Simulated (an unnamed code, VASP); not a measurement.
# SiC: VASP beside the unnamed code

The input POSCAR:

```
SiC
1.0
    3.0969278908      0.0000000000      0.0000000000
    0.0000000000      4.3797173765      0.0000000000
    0.0000000000      0.0000000000      3.0969278908
Si C
2 2
Direct
    0.0000000000      0.0000000000      0.0000000000
    0.5000000000      0.5000000000      0.5000000000
    0.5000000000      0.2500000000      0.0000000000
    1.0000000000      0.7500000000      0.5000000000
```

Contents of INCAR.step1:

```
PREC = Accurate ; ENCUT = 520
EDIFF = 1E-5 ; ISMEAR = 0
SIGMA = 0.01 ; LREAL = False
LASPH = True ; NELM = 120
ALGO = Normal ; ISIF = 2
LWAVE = True ; GGA = PE
NBANDS = 16 ; GGA_COMPAT = False
```

File INCAR.step2:

```
PREC = Accurate ; ENCUT = 520
EDIFF = 1E-6 ; ISMEAR = 0
SIGMA = 0.01 ; LREAL = False
LASPH = True ; NELM = 120
ALGO = Normal ; ISIF = 2
LWAVE = False ; LCHARG = True
GGA = PE ; LHFCALC = True
HFSCREEN = 0.2079 ; PRECFOCK = Normal
LELF = True ; LVHAR = True
ISTART = 1 ; NBANDS = 16
GGA_COMPAT = False
```

File KPOINTS:

```
Automatic mesh
0
Gamma
  6 4 6
```

Input for the unnamed code:

```yaml
crystal:
  lattice:
    - [3.0969278955, 0.0, 0.0]
    - [0.0, 4.3797173832, 0.0]
    - [0.0, 0.0, 3.0969278955]
  atoms:
    - { symbol: Si, position: [0.0, 0.0, 0.0] }
    - { symbol: C, position: [0.5, 0.25, 0.0] }
    - { symbol: Si, position: [0.5, 0.5, 0.5] }
    - { symbol: C, position: [1.0, 0.75, 0.5] }
basis:
  ecutwfc: 420
kpoints:
  mp_grid: { grid: [6, 4, 6] }
  band_path:
    path:
      - [0.0, 0.0, 0.0]
      - [0.0, 0.9999999926, 0.2500000009]
      - [0.3750000014, 0.7499999945, 0.3750000014]
      - [0.0, 0.4999999963, 0.5000000018]
      - [0.2500000009, 0.9999999926, 0.2500000009]
    npoints: 1
hamiltonian:
  xc: hse06
  pseudopotentials: { kind: paw, paw: { folder: soft_1 } }
scf:
  occupations: { method: fixed }
  n_extra_bands: 5
output:
  forces: true
  stress: true
  eigenvalues: true
```

Alike in both runs: task single point; functional HSE06; k mesh 6 × 4 × 6; no spin polarisation.

|  | VASP | unnamed code |
| --- | --- | --- |
| version | VASP 6.6.1 | unnamed code |
| potentials or method | VASP PAW PBE potentials, release 64 (Si, C) | scalar-relativistic, plane waves, PAW |
| plane-wave cutoff (eV) | 520 | 420 |
| occupations | gaussian, width 0.01 eV | fixed |
| valence electrons in the cell | 16 | 16 |

|  | VASP | unnamed code | unnamed code less VASP |
| --- | --- | --- | --- |
| gap on the k mesh at the Fermi level (eV) | 2.24 | 2.23 | -0.003 |
| least direct gap on the mesh (eV) | 2.24 | 2.24 | -0.003 |

The unnamed code's warnings: stress exchange threshold loose, stress scf threshold loose.

Time and hardware:

|  | VASP | unnamed code |
| --- | --- | --- |
| wall time | not given | 38 s |
| run on | 1 core | 2 threads |
| processor | Intel Xeon 8259CL | AMD EPYC 7R13 (Zen 3) |
| launch command | `mpirun -np 1 vasp_std > vasp.out` | `dft run input.yaml --threads 2 --pin off --max-ram 32768MiB --backend cpu --events-out ev --progress --plain --runs-dir out` |

Each time is that of a single run on a host shared with other jobs, which can slow it. A time includes anything else that the run computed. The unnamed code was a development build. These times show the scale of the cost.
